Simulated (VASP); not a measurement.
# Sr2NbBiO6 (Fm-3m) in VASP: single point with PBE

Aim: the single point of Sr2NbBiO6 with PBE.

Program: VASP 6.6.1. These are calculated values, not measurements. Logs are shortened: lines on timing, memory, paths and dates and some standing lists are left out, and cuts for length are marked.

## 1. The cell of the first run

The structure is cubic, space group Fm-3m (No. 225). Conventional cell: a = 8.604 Å, b = 8.604 Å, c = 8.604 Å, α = 90.00°, β = 90.00°, γ = 90.00°. Within 4.0 Å of Sr (site symmetry -43m) lie 12 O at 3.05 Å and 4 Nb at 3.73 Å and 4 Bi at 3.73 Å. Within 2.7 Å of Nb (site symmetry m-3m) lie 6 O at 2.00 Å. Within 3.0 Å of Bi (site symmetry m-3m) lie 6 O at 2.30 Å. Within 2.7 Å of O (site symmetry 4mm) lie 1 Nb at 2.00 Å and 1 Bi at 2.30 Å.

## 2. Single point, PBE

INCAR reads:

```
SYSTEM = Sr2NbBiO6
  ALGO = Normal
  EDIFF = 1E-6
  ENCUT = 600
  GGA = PE
  GGA_COMPAT = .FALSE.
  ISIF = 2
  ISMEAR = 0
  LASPH = .TRUE.
  LCHARG = .FALSE.
  LREAL = .FALSE.
  LWAVE = .FALSE.
  NBANDS = 53
  NELM = 120
  PREC = Accurate
  SIGMA = 0.01
```

KPOINTS reads:

```
k-points
0
G
  4 4 4
  0 0 0
```

POSCAR reads:

```
Sr2NbBiO6
1.0
    0.0000000000      4.3020900000      4.3020900000
    4.3020900000      0.0000000000      4.3020900000
    4.3020900000      4.3020900000      0.0000000000
Sr Nb Bi O
2 1 1 6
Direct
    0.2500000000      0.2500000000      0.2500000000
    0.7500000000      0.7500000000      0.7500000000
    0.5000000000      0.5000000000      0.5000000000
    0.0000000000      0.0000000000      0.0000000000
    0.7329500000      0.2670500000      0.2670500000
    0.2670500000      0.7329500000      0.7329500000
    0.2670500000      0.7329500000      0.2670500000
    0.7329500000      0.2670500000      0.7329500000
    0.2670500000      0.2670500000      0.7329500000
    0.7329500000      0.7329500000      0.2670500000
```

Potentials or basis: VASP PAW PBE potentials, release 64 (Sr_sv, Nb_sv, Bi_d, O).

Run with:

```console
$ cat potpaw_PBE.64/Sr_sv/POTCAR potpaw_PBE.64/Nb_sv/POTCAR potpaw_PBE.64/Bi_d/POTCAR potpaw_PBE.64/O/POTCAR > POTCAR
$ mpirun -np 1 vasp_std > vasp.out
```

OUTCAR:

```text
SYSTEM = Sr2NbBiO6
   EDIFF = 1E-6
   ENCUT = 600
   GGA = PE
   ISIF = 2
   ISMEAR = 0
   LASPH = .TRUE.
   LREAL = .FALSE.
   NELM = 120
   PREC = Accurate

 ion  position               nearest neighbor table
   1  0.250  0.250  0.250-   5 3.05   7 3.05   9 3.05   6 3.05   8 3.05   9 3.05   6 3.05   7 3.05
                            10 3.05   5 3.05   8 3.05  10 3.05   3 3.73   4 3.73   4 3.73   3 3.73
   2  0.750  0.750  0.750-   6 3.05   7 3.05   9 3.05   5 3.05   8 3.05   9 3.05   5 3.05   7 3.05
                            10 3.05   6 3.05   8 3.05  10 3.05   3 3.73   4 3.73   3 3.73   3 3.73
   3  0.500  0.500  0.500-   5 2.00   6 2.00   7 2.00   8 2.00   9 2.00  10 2.00   1 3.73   1 3.73
                             1 3.73   2 3.73   1 3.73   2 3.73   2 3.73   2 3.73
   4  0.000  0.000  0.000-   5 2.30   6 2.30   7 2.30   8 2.30   9 2.30  10 2.30   2 3.73   2 3.73
                             1 3.73   2 3.73   2 3.73   1 3.73   1 3.73   1 3.73
   5  0.733  0.267  0.267-   3 2.00   4 2.30   1 3.05   1 3.05   2 3.05   2 3.05
   6  0.267  0.733  0.733-   3 2.00   4 2.30   2 3.05   1 3.05   1 3.05   2 3.05
   7  0.267  0.733  0.267-   3 2.00   4 2.30   1 3.05   1 3.05   2 3.05   2 3.05
   8  0.733  0.267  0.733-   3 2.00   4 2.30   2 3.05   1 3.05   1 3.05   2 3.05
   9  0.267  0.267  0.733-   3 2.00   4 2.30   1 3.05   1 3.05   2 3.05   2 3.05
  10  0.733  0.733  0.267-   3 2.00   4 2.30   2 3.05   1 3.05   1 3.05   2 3.05

  LATTYP: Found a face centered cubic cell.
 ALAT       =     8.6041800000

  Lattice vectors:

 A1 = (   0.0000000000,   4.3020900000,   4.3020900000)
 A2 = (   4.3020900000,   0.0000000000,   4.3020900000)
 A3 = (   4.3020900000,   4.3020900000,   0.0000000000)

Analysis of symmetry for initial positions (statically):
=====================================================================
 Subroutine PRICEL returns:
 Original cell was already a primitive cell.

 Routine SETGRP: Setting up the symmetry group for a
 face centered cubic supercell.

 Subroutine GETGRP returns: Found 48 space group operations
 (whereof 48 operations were pure point group operations)
 out of a pool of 48 trial point group operations.

The static configuration has the point symmetry O_h .

Analysis of symmetry for dynamics (positions and initial velocities):
=====================================================================
 Subroutine PRICEL returns:
 Original cell was already a primitive cell.

 Routine SETGRP: Setting up the symmetry group for a
 face centered cubic supercell.

 Subroutine GETGRP returns: Found 48 space group operations
 (whereof 48 operations were pure point group operations)
 out of a pool of 48 trial point group operations.

The dynamic configuration has the point symmetry O_h .

 Subroutine INISYM returns: Found 48 space group operations
 (whereof 48 operations are pure point group operations),
 and found     1 'primitive' translations

----------------------------------------------------------------------------------------

                                     Primitive cell

  volume of cell :     159.2460

  direct lattice vectors                    reciprocal lattice vectors
     0.000000000  4.302090000  4.302090000    -0.116222580  0.116222580  0.116222580
     4.302090000  0.000000000  4.302090000     0.116222580 -0.116222580  0.116222580
     4.302090000  4.302090000  0.000000000     0.116222580  0.116222580 -0.116222580

  length of vectors
     6.084074025  6.084074025  6.084074025     0.201303414  0.201303414  0.201303414

  position of ions in fractional coordinates (direct lattice)
     0.250000000  0.250000000  0.250000000
     0.750000000  0.750000000  0.750000000
     0.500000000  0.500000000  0.500000000
     0.000000000  0.000000000  0.000000000
     0.732950000  0.267050000  0.267050000
     0.267050000  0.732950000  0.732950000
     0.267050000  0.732950000  0.267050000
     0.732950000  0.267050000  0.732950000
     0.267050000  0.267050000  0.732950000
     0.732950000  0.732950000  0.267050000

  ion indices of the primitive-cell ions
   primitive index   ion index
                 1           1
                 2           2
                 3           3
                 4           4
                 5           5
                 6           6
                 7           7
                 8           8
                 9           9
                10          10

----------------------------------------------------------------------------------------

 KPOINTS: k-points

Automatic generation of k-mesh.
 Grid dimensions read from file:
 generate k-points for:    4    4    4

 Generating k-lattice:

  Cartesian coordinates                     Fractional coordinates (reciprocal lattice)
    -0.029055645  0.029055645  0.029055645     0.250000000  0.000000000  0.000000000
     0.029055645 -0.029055645  0.029055645     0.000000000  0.250000000  0.000000000
     0.029055645  0.029055645 -0.029055645     0.000000000  0.000000000  0.250000000

  Length of vectors
     0.050325853  0.050325853  0.050325853

  Shift w.r.t. Gamma in fractional coordinates (k-lattice)
     0.000000000  0.000000000  0.000000000

 Subroutine IBZKPT returns following result:
 ===========================================

 Found      8 irreducible k-points:

 Following reciprocal coordinates:
            Coordinates               Weight
  0.000000  0.000000  0.000000      1.000000
  0.250000  0.000000  0.000000      8.000000
  0.500000  0.000000  0.000000      4.000000
  0.250000  0.250000  0.000000      6.000000
  0.500000  0.250000  0.000000     24.000000
 -0.250000  0.250000  0.000000     12.000000
  0.500000  0.500000  0.000000      3.000000
 -0.250000  0.500000  0.250000      6.000000
   k-points           NKPTS =      8   k-points in BZ     NKDIM =      8   number of bands    NBANDS=     53
   number of dos      NEDOS =    301   number of ions     NIONS =     10
   total plane-waves  NPLWV = 125000
   dimension x,y,z NGX =    50 NGY =   50 NGZ =   50
   dimension x,y,z NGXF=   100 NGYF=  100 NGZF=  100
   ions per type =               2   1   1   6
   NGX,Y,Z   is equivalent  to a cutoff of  13.66, 13.66, 13.66 a.u.
   NGXF,Y,Z  is equivalent  to a cutoff of  27.32, 27.32, 27.32 a.u.
 SYSTEM =  Sr2NbBiO6
   PREC   = accura    normal or accurate (medium, high low for compatibility)
   ISTART =      0    job   : 0-new  1-cont  2-samecut
   ICHARG =      2    charge: 1-file 2-atom 10-const
   ISPIN  =      1    spin polarized calculation?
   LNONCOLLINEAR =      F non collinear calculations
   LSORBIT =      F    spin-orbit coupling
   LASPH  =      T    aspherical Exc in radial PAW
   ENCUT  =  600.0 eV  44.10 Ry    6.64 a.u.  12.15 12.15 12.15*2*pi/ulx,y,z
   NELM   =    120;   NELMIN=  2; NELMDL= -5     # of ELM steps
   EDIFF  = 0.1E-05   stopping-criterion for ELM
   LREAL  =      F    real-space projection
   EDIFFG = 0.1E-04   stopping-criterion for IOM
   NSW    =      0    number of steps for IOM
   IBRION =     -1    ionic relax: 0-MD 1-quasi-New 2-CG
   NFREE  =      0    steps in history (QN), initial steepest desc. (CG)
   ISIF   =      2    stress and relaxation
   ISYM   =      2    0-nonsym 1-usesym 2-fastsym
   POTIM  = 0.5000    time-step for ionic-motion
   TEBEG  =    0.0;   TEEND  =   0.0 temperature during run
   PSTRESS=    0.0 pullay stress
   NELECT =      84.0000    total number of electrons
   NUPDOWN=      -1.0000    fix difference up-down
   EMIN   =  10.00;   EMAX   =-10.00  energy-range for DOS
   EFERMI =   0.00;   METHOD = LEGACY
   ISMEAR =     0;   SIGMA  =   0.01  broadening in eV -4-tet -1-fermi 0-gaus
   EFERMI_NEDOS =   21; number of points for ismear=-14 and -15
   IALGO  =     38    algorithm
   IMIX   =      4    mixing-type and parameters
     AMIX     =   0.40;   BMIX     =  1.00
     AMIX_MAG =   1.60;   BMIX_MAG =  1.00
  volume/ion in A,a.u.               =      15.92       107.46
  Fermi-wavevector in a.u.,A,eV,Ry     =   1.322752  2.499639 23.805745  1.749673
  Thomas-Fermi vector in A             =   2.452410
   LORBIT       =      0    0 simple, 1 ext, 2 COOP (PROOUT), +10 PAW based schemes
   GGA     = PE    functional components
   LHFCALC =     F    Hartree Fock is set to
   AEXX    =    0.0000 exact exchange contribution
   IVDW    =     0    specifies the selected vdW correction
   LEPSILON=     F    determine dielectric tensor
   LRPA    =     F    only Hartree local field effects (RPA)
 non-spin polarized calculation
 Gauss-broadening in eV      SIGMA  =   0.01
  energy-cutoff  :      600.00
  volume of cell :      159.25
 maximum number of plane-waves:      5360
 NGX is ok and might be reduce to    50

 number of electron      83.9999996 magnetization

 Free energy of the ion-electron system (eV)
  ---------------------------------------------------
  ext. energy  EPLUGINS =         0.00000000
  ---------------------------------------------------
  free energy    TOTEN  =       -70.93281820 eV

  energy without entropy =      -70.93281820  energy(sigma->0) =      -70.93281820

 E-fermi :   5.0169     XC(G=0): -10.1516

 val. band max:        4.9066614862   @ k =   0.5000   0.0000   0.0000
 cond. band min:       6.7462334231   @ k =   0.5000   0.0000   0.0000
 fundamental gap:      1.8395719369
 Fermi energy:         5.0168924453

 k-point     1 :       0.0000    0.0000    0.0000
  band No.  band energies     occupation
      1     -51.1068      2.00000
      2     -30.6480      2.00000
      3     -30.6344      2.00000
      4     -27.2397      2.00000
      5     -27.2397      2.00000
      6     -27.2397      2.00000
[... 45 lines left out ...]
     52      10.3287      0.00000
     53      10.3296      0.00000
[... 390 lines left out ...]
     52      10.2560      0.00000
     53      10.3243      0.00000

------------------------ aborting loop because EDIFF is reached ----------------------------------------

  FORCE on cell =-STRESS in cart. coord.  units (eV):
  Direction    XX          YY          ZZ          XY          YZ          ZX
  --------------------------------------------------------------------------------------
  -------------------------------------------------------------------------------------
  Total       -1.9892962     -1.9892962     -1.9892962     -0.0000000     -0.0000000     -0.0000000
  in kB      -20.0143537    -20.0143537    -20.0143537     -0.0000000     -0.0000000     -0.0000000
  external PRESSURE =     -20.0143537 kB  Pullay stress =       0.0000000 kB

 VOLUME and BASIS-vectors are now :
 -----------------------------------------------------------------------------
  energy-cutoff  :      600.00
  volume of cell :      159.25
      direct lattice vectors                 reciprocal lattice vectors
     0.000000000  4.302090000  4.302090000    -0.116222580  0.116222580  0.116222580
     4.302090000  0.000000000  4.302090000     0.116222580 -0.116222580  0.116222580
     4.302090000  4.302090000  0.000000000     0.116222580  0.116222580 -0.116222580

 POSITION                                       TOTAL-FORCE (eV/Angst)
 -----------------------------------------------------------------------------------
      2.15104      2.15104      2.15104         0.000000      0.000000      0.000000
      6.45313      6.45313      6.45313        -0.000000      0.000000     -0.000000
      4.30209      4.30209      4.30209        -0.000000      0.000000     -0.000000
      0.00000      0.00000      0.00000         0.000000      0.000000     -0.000000
      2.29775      4.30209      4.30209         0.438485      0.000000      0.000000
      6.30643      4.30209      4.30209        -0.438485      0.000000      0.000000
      4.30209      2.29775      4.30209         0.000000      0.438485      0.000000
      4.30209      6.30643      4.30209         0.000000     -0.438485      0.000000
      4.30209      4.30209      2.29775         0.000000      0.000000      0.438485
      4.30209      4.30209      6.30643         0.000000      0.000000     -0.438485
 -----------------------------------------------------------------------------------
    total drift:                                0.000000      0.000000      0.000000

  FREE ENERGIE OF THE ION-ELECTRON SYSTEM (eV)
  ---------------------------------------------------
  free  energy   TOTEN  =       -70.9328182024 eV

  energy  without entropy=      -70.9328182024  energy(sigma->0) =      -70.93281820
```

Wall time 2.4 min (1 thread of Intel Xeon 8481C, shared host); peak memory 0.39 GiB.

What came out:

| Item | Value |
| --- | --- |
| Free energy | -70.9328 eV |
| Pressure | -2.0 GPa |
| Largest force | 0.438 eV/Å |
| Band gap on the k mesh | 1.84 eV |

Forces in eV/Å, atoms in the order of the input:
```
Sr   0.000  0.000  0.000
Sr   0.000  0.000  0.000
Nb   0.000  0.000  0.000
Bi   0.000  0.000  0.000
O    0.438  0.000  0.000
O   -0.438  0.000  0.000
O    0.000  0.438  0.000
O    0.000 -0.438  0.000
O    0.000  0.000  0.438
O    0.000  0.000 -0.438
```

Caveat: spin-orbit coupling is left out, which moves the levels of the heavy elements. A k mesh can miss the band edges.
